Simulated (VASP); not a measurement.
Input of a VASP 6.6.1 run:

INCAR

```
PREC = Accurate ; ENCUT = 600
EDIFF = 1E-6 ; ISMEAR = 0
SIGMA = 0.1 ; LREAL = False
LASPH = True ; NELM = 120
ALGO = Normal ; ISIF = 2
LWAVE = False ; LCHARG = False
GGA = PE ; NBANDS = 18
GGA_COMPAT = False
```

File KPOINTS:

```
regular mesh
0
Gamma
  6 6 6
```

Contents of POSCAR:

```
C
1.0
    2.4557744500      1.4178420400      1.4558830600
   -2.4557744500      1.4178420400      1.4558830600
    0.0000000000     -2.8356840800      1.4558830600
C
5
Direct
    0.3295443800      0.3295443800      0.3295443800
    0.6704556200      0.6704556200      0.6704556200
    0.6121795600      0.3878204400      0.0000000000
    0.0000000000      0.6121795600      0.3878204400
    0.3878204400      0.0000000000      0.6121795600
```

Potentials or basis: VASP PAW PBE potentials, release 64 (C).

The run is started by

```sh
$ cat potpaw_PBE.64/C/POTCAR > POTCAR
$ mpirun -np 1 vasp_std > vasp.out
```

Predict the pressure.

49.3 GPa.

Predict the band gap on the k mesh.

zero (bands 10 and 11 overlap by 0.36 eV).

Predict the largest force.

5.121 eV/Å.

Stress tensor (GPa, compression positive):
```
50.29  0.00  0.00
 0.00 50.29  0.00
 0.00  0.00 47.46
```

Caveat: the cell stands under pressure; forces of over 1 eV/Å act on the atoms, so gaps and moduli don't describe the material at rest.

The PBE single point behind this (5 atoms in its input) took 18 s on one MPI rank of Intel Xeon (Emerald Rapids). The host was shared, so the time is rough.
